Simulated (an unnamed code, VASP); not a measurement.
**One calculation of Ga3SbAs2, two programs**

The input INCAR:

```
PREC = Accurate
ENCUT = 600
EDIFF = 1E-7
ISMEAR = 0
SIGMA = 0.1
LREAL = F
LASPH = T
NELM = 80
ALGO = Normal
ISIF = 3
LWAVE = F
LCHARG = F
GGA = PE
IBRION = 2
NSW = 90
EDIFFG = -0.04
```

File KPOINTS:

```
regular mesh
0
Gamma
  6 6 2
```

Contents of POSCAR:

```
Ga3SbAs2
1.0
    3.9774731700      0.0000000000      0.0000000000
   -1.9887365900      3.4445928100      0.0000000000
    0.0000000000      0.0000000000      9.7427797400
Ga Sb As
3 1 2
Direct
    0.0000000000      0.0000000000      0.0000000000
    0.3333333300      0.6666666700      0.6666666700
    0.6666666700      0.3333333300      0.3333333300
    0.0000000000      0.0000000000      0.7500000000
    0.3333333300      0.6666666700      0.4166666700
    0.6666666700      0.3333333300      0.0833333300
```

Input for the unnamed code:

```yaml
crystal:
  lattice:
    - [3.97747317, 0.0, 0.0]
    - [-1.98873659, 3.44459281, 0.0]
    - [0.0, 0.0, 9.74277974]
  atoms:
    - { symbol: Ga, position: [0.0, 0.0, 0.0] }
    - { symbol: Ga, position: [0.33333333, 0.66666667, 0.66666667] }
    - { symbol: Ga, position: [0.66666667, 0.33333333, 0.33333333] }
    - { symbol: Sb, position: [0.0, 0.0, 0.75] }
    - { symbol: As, position: [0.33333333, 0.66666667, 0.41666667] }
    - { symbol: As, position: [0.66666667, 0.33333333, 0.08333333] }
basis:
  ecutwfc: 420
kpoints:
  mp_grid: { grid: [6, 6, 2] }
hamiltonian:
  xc: pbe
scf:
  occupations: { method: gaussian, width: 0.1 }
  lower_state_search: "off"
output:
  forces: true
  stress: true
  eigenvalues: true
relax:
  adjacent_minimum: "off"
  f_tol: 0.04
  max_steps: 70
  cell: { stress_tol: 0.4 }
```

Alike in both runs: task relaxation of cell and atoms; functional PBE; k mesh 6 × 6 × 2; occupations gaussian, width 0.1 eV; no spin polarisation.

|  | VASP | unnamed code |
| --- | --- | --- |
| version | VASP 6.6.1 | unnamed code |
| potentials or method | VASP PAW PBE potentials, release 64 (Ga_d, Sb, As), cutoff 600 eV | scalar-relativistic, plane waves, PAW |
| valence electrons in the cell | 54 | 84 |

VASP gave:

* gap on the k mesh at the Fermi level, each at its own relaxed structure (eV): none
* relaxed volume (Å³/atom): 25.90
* relaxed cell length with the largest relative difference (Å): 4.187

Problem. Which values does the unnamed code return?

Solution. gap on the k mesh at the Fermi level, each at its own relaxed structure (eV): none; relaxed volume (Å³/atom): 25.83; relaxed cell length with the largest relative difference (Å): 4.181.

A gap of «none» marks a metal or a gap that the smearing closes. VASP's potentials hold 54 valence electrons a cell and the unnamed code's 84, so a difference there can come from the potentials and not from the codes.

Neither program's run includes spin-orbit coupling. Noted on VASP's run: the volume moved by over 15 %.

Cost of the runs:

- unnamed code: 62 s of wall time on 1 thread of an Arm Neoverse V1, started by `dft run input.yaml --threads 1 --pin off --max-ram 2560MiB --backend cpu --events-out ev --progress --plain --runs-dir out`.

Each time is that of a single run on a shared host, so it is rough. The unnamed code's time covers its whole relaxation, of 5 steps. The unnamed code was a development build.
